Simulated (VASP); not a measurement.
# PdPt2 (I4/mmm) in VASP: further runs, part 2 of 2

VASP 6.6.1. Earlier steps stand in the parts before.

## 3. Single point, PBE

This run uses another cell than the first one, of 15.68 Å³/atom.

INCAR

```
ALGO = Fast
EDIFF = 1E-6
ENCUT = 520
GGA = PE
ISIF = 2
ISMEAR = 0
LASPH = T
LCHARG = F
LREAL = F
LWAVE = F
NBANDS = 22
NELM = 60
PREC = Accurate
SIGMA = 0.1
```

KPOINTS

```
k-points
0
Gamma
  20 20 20
```

POSCAR

```
PdPt2
1.0
   -1.6873789635      1.6873789635      4.1293908251
    1.6873789635     -1.6873789635      4.1293908251
    1.6873789635      1.6873789635     -4.1293908251
Pd Pt
1 2
Direct
    0.0000000000      0.0000000000      0.0000000000
    0.6679795538      0.6679795538      0.0000000000
    0.3320204462      0.3320204462      0.0000000000
```

Potentials or basis: VASP PAW PBE potentials, release 64 (Pd, Pt).

Run with:

```
cat potpaw_PBE.64/Pd/POTCAR potpaw_PBE.64/Pt/POTCAR > POTCAR
mpirun -np 1 vasp_std > vasp.out
```

OUTCAR:

```text
EDIFF = 1E-6
   ENCUT = 520
   GGA = PE
   ISIF = 2
   ISMEAR = 0
   LASPH = T
   LREAL = F
   NELM = 60
   PREC = Accurate

 ion  position               nearest neighbor table
   1  0.000  0.000  0.000-   2 2.74   3 2.74   3 2.76   2 2.76   2 2.76   2 2.76   2 2.76   3 2.76
                             3 2.76   3 2.76
   2  0.668  0.668  0.000-   1 2.74   3 2.74   3 2.74   3 2.74   3 2.74   1 2.76   1 2.76   1 2.76
                             1 2.76   3 2.77
   3  0.332  0.332  0.000-   1 2.74   2 2.74   2 2.74   2 2.74   2 2.74   1 2.76   1 2.76   1 2.76
                             1 2.76   2 2.77

  LATTYP: Found a body centered tetragonal cell.
 ALAT       =     3.3747579270
 C/A-ratio  =     2.4472219427

  Lattice vectors:

 A1 = (  -1.6873789635,   1.6873789635,   4.1293908251)
 A2 = (   1.6873789635,  -1.6873789635,   4.1293908251)
 A3 = (   1.6873789635,   1.6873789635,  -4.1293908251)

Analysis of symmetry for initial positions (statically):
=====================================================================
 Subroutine PRICEL returns:
 Original cell was already a primitive cell.

 Routine SETGRP: Setting up the symmetry group for a
 body centered tetragonal supercell.

 Subroutine GETGRP returns: Found 16 space group operations
 (whereof 16 operations were pure point group operations)
 out of a pool of 16 trial point group operations.

The static configuration has the point symmetry D_4h.

Analysis of symmetry for dynamics (positions and initial velocities):
=====================================================================
 Subroutine PRICEL returns:
 Original cell was already a primitive cell.

 Routine SETGRP: Setting up the symmetry group for a
 body centered tetragonal supercell.

 Subroutine GETGRP returns: Found 16 space group operations
 (whereof 16 operations were pure point group operations)
 out of a pool of 16 trial point group operations.

The dynamic configuration has the point symmetry D_4h.

 Subroutine INISYM returns: Found 16 space group operations
 (whereof 16 operations are pure point group operations),
 and found     1 'primitive' translations

----------------------------------------------------------------------------------------

                                     Primitive cell

  volume of cell :      47.0296

  direct lattice vectors                    reciprocal lattice vectors
    -1.687378964  1.687378964  4.129390825     0.000000000  0.296317550  0.121083235
     1.687378964 -1.687378964  4.129390825     0.296317550  0.000000000  0.121083235
     1.687378964  1.687378964 -4.129390825     0.296317550  0.296317550  0.000000000

  length of vectors
     4.769314848  4.769314848  4.769314848     0.320101921  0.320101921  0.419056298

  position of ions in fractional coordinates (direct lattice)
     0.000000000  0.000000000  0.000000000
     0.667979554  0.667979554  0.000000000
     0.332020446  0.332020446  0.000000000

  ion indices of the primitive-cell ions
   primitive index   ion index
                 1           1
                 2           2
                 3           3

----------------------------------------------------------------------------------------

 KPOINTS: k-points

Automatic generation of k-mesh.
 Grid dimensions read from file:
 generate k-points for:   20   20   20

 Generating k-lattice:

  Cartesian coordinates                     Fractional coordinates (reciprocal lattice)
     0.000000000  0.014815877  0.006054162     0.050000000  0.000000000 -0.000000000
     0.014815877  0.000000000  0.006054162     0.000000000  0.050000000 -0.000000000
     0.014815877  0.014815877  0.000000000     0.000000000  0.000000000  0.050000000

  Length of vectors
     0.016005096  0.016005096  0.020952815

  Shift w.r.t. Gamma in fractional coordinates (k-lattice)
     0.000000000  0.000000000  0.000000000

 Subroutine IBZKPT returns following result:
 ===========================================

 Found    641 irreducible k-points:

 Following reciprocal coordinates:
            Coordinates               Weight
  0.000000  0.000000  0.000000      1.000000
  0.050000 -0.000000  0.000000      8.000000
  0.100000  0.000000  0.000000      8.000000
  0.150000  0.000000  0.000000      8.000000
  0.200000  0.000000  0.000000      8.000000
  0.250000  0.000000  0.000000      8.000000
[... 16 lines left out ...]
 -0.400000  0.050000  0.000000     16.000000
 -0.350000  0.050000  0.000000     16.000000
 [... further k-points ...]
   k-points           NKPTS =    641   k-points in BZ     NKDIM =    641   number of bands    NBANDS=     22
   number of dos      NEDOS =    301   number of ions     NIONS =      3
   total plane-waves  NPLWV =  46656
   dimension x,y,z NGX =    36 NGY =   36 NGZ =   36
   dimension x,y,z NGXF=    72 NGYF=   72 NGZF=   72
   ions per type =               1   2
   NGX,Y,Z   is equivalent  to a cutoff of  12.55, 12.55, 12.55 a.u.
   NGXF,Y,Z  is equivalent  to a cutoff of  25.10, 25.10, 25.10 a.u.
 SYSTEM =  unknown system
   PREC   = accura    normal or accurate (medium, high low for compatibility)
   ISTART =      0    job   : 0-new  1-cont  2-samecut
   ICHARG =      2    charge: 1-file 2-atom 10-const
   ISPIN  =      1    spin polarized calculation?
   LNONCOLLINEAR =      F non collinear calculations
   LSORBIT =      F    spin-orbit coupling
   LASPH  =      T    aspherical Exc in radial PAW
   ENCUT  =  520.0 eV  38.22 Ry    6.18 a.u.   8.87  8.87  8.87*2*pi/ulx,y,z
   NELM   =     60;   NELMIN=  2; NELMDL= -5     # of ELM steps
   EDIFF  = 0.1E-05   stopping-criterion for ELM
   LREAL  =      F    real-space projection
   EDIFFG = 0.1E-04   stopping-criterion for IOM
   NSW    =      0    number of steps for IOM
   IBRION =     -1    ionic relax: 0-MD 1-quasi-New 2-CG
   NFREE  =      0    steps in history (QN), initial steepest desc. (CG)
   ISIF   =      2    stress and relaxation
   ISYM   =      2    0-nonsym 1-usesym 2-fastsym
   POTIM  = 0.5000    time-step for ionic-motion
   TEBEG  =    0.0;   TEEND  =   0.0 temperature during run
   PSTRESS=    0.0 pullay stress
   NELECT =      30.0000    total number of electrons
   NUPDOWN=      -1.0000    fix difference up-down
   EMIN   =  10.00;   EMAX   =-10.00  energy-range for DOS
   EFERMI =   0.00;   METHOD = LEGACY
   ISMEAR =     0;   SIGMA  =   0.10  broadening in eV -4-tet -1-fermi 0-gaus
   EFERMI_NEDOS =   21; number of points for ismear=-14 and -15
   IALGO  =     68    algorithm
   IMIX   =      4    mixing-type and parameters
     AMIX     =   0.40;   BMIX     =  1.00
     AMIX_MAG =   1.60;   BMIX_MAG =  1.00
  volume/ion in A,a.u.               =      15.68       105.79
  Fermi-wavevector in a.u.,A,eV,Ry     =   1.409261  2.663118 27.021404  1.986017
  Thomas-Fermi vector in A             =   2.531335
   LORBIT       =      0    0 simple, 1 ext, 2 COOP (PROOUT), +10 PAW based schemes
   GGA     = PE    functional components
   LHFCALC =     F    Hartree Fock is set to
   AEXX    =    0.0000 exact exchange contribution
   IVDW    =     0    specifies the selected vdW correction
   LEPSILON=     F    determine dielectric tensor
   LRPA    =     F    only Hartree local field effects (RPA)
 non-spin polarized calculation
 RMM-DIIS sequential band-by-band and
 Gauss-broadening in eV      SIGMA  =   0.10
  energy-cutoff  :      520.00
  volume of cell :       47.03
 maximum number of plane-waves:      1289
   NGX = 17   NGY = 17   NGZ = 17

 number of electron      29.9999998 magnetization

 Free energy of the ion-electron system (eV)
  ---------------------------------------------------
  ext. energy  EPLUGINS =         0.00000000
  ---------------------------------------------------
  free energy    TOTEN  =       -17.36016912 eV

  energy without entropy =      -17.33976030  energy(sigma->0) =      -17.34996471

 E-fermi :   9.9196     XC(G=0): -13.1050

 val. band max:        9.9193597374   @ k =  -0.3000   0.1000   0.0500
 cond. band min:       9.9199822757   @ k =  -0.3500   0.2000   0.0500
 fundamental gap:      0.0006225383
 Fermi energy:         9.9195858086

 k-point     1 :       0.0000    0.0000    0.0000
  band No.  band energies     occupation
      1       1.1244      2.00000
      2       5.1583      2.00000
      3       5.6312      2.00000
      4       5.6426      2.00000
      5       5.6664      2.00000
      6       5.8820      2.00000
[... 574 lines left out ...]
      6       5.9864      2.00000
[... 14 lines left out ...]
     21      21.5574      0.00000
     22      22.9874      0.00000

 [... further k-points ...]

------------------------ aborting loop because EDIFF is reached ----------------------------------------

  FORCE on cell =-STRESS in cart. coord.  units (eV):
  Direction    XX          YY          ZZ          XY          YZ          ZX
  --------------------------------------------------------------------------------------
  -------------------------------------------------------------------------------------
  Total       -0.1224859     -0.1224859     -0.1097233      0.0000000     -0.0000000      0.0000000
  in kB       -4.1727791     -4.1727791     -3.7379898      0.0000000     -0.0000000      0.0000000
  external PRESSURE =      -4.0278493 kB  Pullay stress =       0.0000000 kB

 VOLUME and BASIS-vectors are now :
 -----------------------------------------------------------------------------
  energy-cutoff  :      520.00
  volume of cell :       47.03
      direct lattice vectors                 reciprocal lattice vectors
    -1.687378964  1.687378964  4.129390825     0.000000000  0.296317550  0.121083235
     1.687378964 -1.687378964  4.129390825     0.296317550  0.000000000  0.121083235
     1.687378964  1.687378964 -4.129390825     0.296317550  0.296317550  0.000000000

 POSITION                                       TOTAL-FORCE (eV/Angst)
 -----------------------------------------------------------------------------------
      0.00000      0.00000      0.00000        -0.000000     -0.000000     -0.000000
      0.00000      0.00000      5.51670         0.000000      0.000000      0.003526
      0.00000      0.00000      2.74208         0.000000      0.000000     -0.003526
 -----------------------------------------------------------------------------------
    total drift:                               -0.000000     -0.000000      0.000000

  FREE ENERGIE OF THE ION-ELECTRON SYSTEM (eV)
  ---------------------------------------------------
  free  energy   TOTEN  =       -17.3601691232 eV

  energy  without entropy=      -17.3397602950  energy(sigma->0) =      -17.34996471
```

stdout:

```text
POSCAR found type information on POSCAR PdPt
 POSCAR found :  2 types and       3 ions
 scaLAPACK will be used
 LDA part: xc-table for (Slater+PW92), standard interpolation
 POSCAR, INCAR and KPOINTS ok, starting setup
 FFT: planning ... GRIDC
 FFT: planning ... GRID_SOFT
 FFT: planning ... GRID
 WAVECAR not read
 entering main loop
```

Wall time 10 min (1 thread of Intel Xeon 8481C, shared host); peak memory 0.74 GiB.

Results:

```
Free energy            : -17.3602 eV
Pressure               : -0.4 GPa
Largest force          : 0.004 eV/Å
Band gap on the k mesh : zero (bands 15 and 16 overlap by 0.89 eV)
```

Forces in eV/Å, atoms in the order of the input:
```
Pd   0.000  0.000  0.000
Pt   0.000  0.000  0.004
Pt   0.000  0.000 -0.004
```

Levels at points of the mesh, in eV from the Fermi level:
```
           k point  band 12  band 13  band 14  band 15  band 16  band 17  band 18  band 19
(0.00, 0.00, 0.00)    -2.53    -2.53    -0.99    -0.50    -0.41     5.14     5.46    11.40
(0.50, 0.00, 0.00)    -0.85    -0.38    -0.23    -0.08     0.23     0.49     1.21     7.52
(0.50, 0.50, 0.00)    -1.19    -1.16    -1.07    -0.23     0.45     4.32     4.95     5.75
(0.50, 0.50, 0.50)    -1.67    -0.54    -0.19     0.13     0.13     0.60     6.08     6.08
```

Caveat: spin-orbit coupling is left out, which moves the levels of the heavy elements.

The gap in the log of VASP goes by the Fermi energy; the results here count the filled bands.